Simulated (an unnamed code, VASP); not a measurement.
Two plane-wave programs on K

The input INCAR:

```
SYSTEM = K
PREC     = Accurate       ! precision mode
ENCUT    = 520            ! plane-wave cutoff, eV
EDIFF    = 1E-6           ! SCF threshold, eV
ISMEAR   = -1             ! smearing method
SIGMA    = 0.1            ! smearing width, eV
LREAL    = .FALSE.        ! projectors in reciprocal space
LASPH    = .TRUE.         ! aspherical terms in the spheres
NELM     = 60             ! most SCF steps
ALGO     = Normal         ! electronic algorithm
ISIF     = 2              ! what is computed and relaxed
LWAVE    = .FALSE.        ! write WAVECAR
LCHARG   = .TRUE.         ! write CHGCAR
GGA      = B5             ! functional
ALDAX    = 1.0          
AGGAX    = 1.0          
AGGAC    = 1.0          
ALDAC    = 0.0          
LELF     = .TRUE.         ! ELF
LVHAR    = .TRUE.       
NBANDS   = 16             ! bands
```

KPOINTS

```
Automatic mesh
0
G
  6 6 6
  0 0 0
```

Contents of POSCAR:

```
K
1.0
    0.0000000000      4.9392732319      4.9392732319
    4.9392732319      0.0000000000      4.9392732319
    4.9392732319      4.9392732319      0.0000000000
K
2
Direct
    0.1250000000      0.1250000000      0.1250000000
    0.8750000000      0.8750000000      0.8750000000
```

Input for the unnamed code:

```yaml
crystal:
  lattice:
    - [0.0, 4.9392732319, 4.9392732319]
    - [4.9392732319, 0.0, 4.9392732319]
    - [4.9392732319, 4.9392732319, 0.0]
  atoms:
    - { symbol: K, position: [0.125, 0.125, 0.125] }
    - { symbol: K, position: [0.875, 0.875, 0.875] }
hamiltonian:
  xc: blyp
  pseudopotentials:
    kind: paw
    paw:
      K: "pseudopotentials/K.paw"
basis:
  ecutwfc: 420
  fft_grid_basis: typed
kpoints:
  mp_grid: { grid: [6, 6, 6], shift: [0, 0, 0] }
magnetization:
  spin_polarized: false
scf:
  occupations: { method: fermi_dirac, width: 0.1 }
  lower_state_search: "off"
output:
  stress: true
```

Alike in both runs: task single point; functional BLYP; k mesh 6 × 6 × 6; occupations fermi-dirac, width 0.1 eV; no spin polarisation.

|  | VASP | unnamed code |
| --- | --- | --- |
| version | VASP 6.6.1 | unnamed code |
| potentials or method | VASP PAW PBE potentials, release 64 (K_sv) | plane waves (420 eV) with PAW, scalar-relativistic |
| plane-wave cutoff (eV) | 520 | 420 |
| valence electrons in the cell | 18 | 18 |

```tsv
	VASP	unnamed code	unnamed code less VASP
pressure (GPa)	0.1	0.1	+0.01
```

VASP's potentials were made for PBE, not for BLYP.
